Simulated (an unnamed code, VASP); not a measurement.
# CdTe in VASP and in the unnamed code

```xyz
2
Lattice="0.0000 3.2609 3.2609 3.2447 0.0162 3.2447 3.2447 3.2447 0.0162" Properties=species:S:1:pos:R:3 pbc="T T T"
Cd    0.0000    0.0000    0.0000
Te    4.8670    4.8913    4.8913
```

Change from the starting cell: strain +0.0100 x Voigt [0, 0, 0, 1, 0, 0], atoms carried along.

Alike in both runs: task single point; functional PBEsol; k mesh 8 × 8 × 8; occupations gaussian, width 0.05 eV; no spin polarisation.

```csv
,VASP,unnamed code
version,VASP 6.6.1,unnamed code
potentials or method,"VASP PAW PBE potentials, release 64 (Cd, Te), cutoff 500 eV","scalar-relativistic, plane waves, PAW"
valence electrons in the cell,18,36
```

|  | VASP | unnamed code | unnamed code less VASP |
| --- | --- | --- | --- |
| gap on the k mesh at the Fermi level (eV) | 0.64 | 0.63 | -0.002 |
| least direct gap on the mesh (eV) | 0.64 | 0.63 | -0.002 |
| pressure (GPa) | 0.2 | 0.0 | -0.16 |
| traceless stress, the component that is largest in VASP (GPa) | -0.38 | -0.37 | +0.005 |
| rms of the force components (eV/Å) | 0.034 | 0.033 | -0.0009 |

VASP's potentials were made for PBE, not for PBEsol. Atom by atom the forces differ by 0.001 eV/Å (rms over components). The functional is the same, so the differences come from potentials, cutoffs and numerics. VASP's potentials hold 18 valence electrons a cell and the unnamed code's 36, so a difference there can come from the potentials and not from the codes.

Spin-orbit coupling is off throughout.

How long it took:

- unnamed code: 3.9 s of wall time on 1 thread of an AMD EPYC 9R45 (Zen 5), started by `dft run input.yaml --threads 1 --pin off --max-ram 2560MiB --backend cpu --events-out ev --progress --plain --runs-dir out`.

Each run was timed once on a host shared with other jobs, which can slow it. A time includes anything else that the run computed. The unnamed code was a development build.
